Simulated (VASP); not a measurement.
A run of VASP 6.6.1 is set up as follows.

INCAR

```
PREC = Accurate
ENCUT = 520
EDIFF = 1E-7
ISMEAR = 0
SIGMA = 0.15
LREAL = False
LASPH = True
NELM = 80
ALGO = Normal
ISIF = 2
LWAVE = False
LCHARG = False
GGA = PS
NBANDS = 21
```

KPOINTS

```
Automatic mesh
0
Gamma
  20 20 20
```

POSCAR

```
Ge
1.0
   -2.5744897190      2.5744897190      1.3974126432
    2.5744897190     -2.5744897190      1.3974126432
    2.5744897190      2.5744897190     -1.3974126432
Ge
2
Direct
    0.1426587642      0.6426587642      0.5000000000
    0.5000000000      0.5000000000      0.0000000000
```

Potentials or basis: VASP PAW PBE potentials, release 64 (Ge_d).

Command:

```sh
$ cat potpaw_PBE.64/Ge_d/POTCAR > POTCAR
$ mpirun -np 1 vasp_std > vasp.out
```

**Question.** Predict the pressure.

**Answer.** -0.6 GPa.

**Question.** What does it give for the band gap on the k mesh?

**Answer.** Zero (bands 14 and 15 overlap by 5.35 eV).

Forces in eV/Å, atoms in the order of the input:
```
Ge   0.000  0.000  0.143
Ge   0.000  0.000 -0.143
```

Caveat: the cell differs from its parent crystal (atom 1 (Ge) moved by (+0.000, -0.300) A along x and z); the stress differs along the axes, from -4 to 2 GPa; the PAW data sets were made with another functional, which shifts forces and pressure a little.

Run time: the PBEsol single point behind this (2 atoms in its input) took 5.5 min (wall time) on one MPI rank of Intel Xeon 6975P-C (Granite Rapids). The host was shared with other jobs.
